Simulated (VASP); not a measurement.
NaAl3O: single point with PBE

NaAl3O:

```
Na Al O
1.0
     4.00721    0.00000    0.00000
     0.00000    4.00721    0.00000
     0.00000    0.00000    4.00721
Na Al O
1 3 1
Direct
  0.00000 0.00000 0.00000
  0.00000 0.50000 0.50000
  0.50000 0.00000 0.50000
  0.50000 0.50000 0.00000
  0.50000 0.50000 0.50000
```

The cell was generated, and may not be a known phase.

```json
{
  "Program": "VASP 6.6.1",
  "Task": "single point",
  "Functional": "PBE",
  "Potentials or basis": "VASP PAW PBE potentials, release 64 (Na_pv, Al, O)",
  "Cutoff": "600 eV",
  "k mesh": "4 × 4 × 4",
  "Occupations": "gaussian, width 0.1 eV",
  "Spin": "no spin polarisation"
}
```

The pressure is 29.8 GPa and the band gap on the k mesh is zero (bands 11 and 12 overlap by 1.12 eV).

Levels at points of the mesh, in eV from the Fermi level:
```
           k point  band 8  band 9  band 10  band 11  band 12  band 13  band 14  band 15
(0.00, 0.00, 0.00)   -8.39   -1.97    -1.97     0.90     0.90     0.90     4.80     4.80
(0.50, 0.00, 0.00)   -6.13   -3.86     0.19     0.19     0.25     0.25     2.45     2.45
(0.50, 0.50, 0.00)   -4.69   -3.35    -2.56    -2.56     0.83     0.83     4.38     4.38
(0.50, 0.50, 0.50)   -3.77   -3.77    -3.77    -0.22    -0.22    -0.22     0.65     2.30
```

Wall time 12 s on 1 thread of Intel Xeon 8481C, on a shared host, peak memory 0.18 GiB.

Caveat: the k points lie up to 0.39 Å⁻¹ apart, too coarse for converged energies and pressures of a metal.
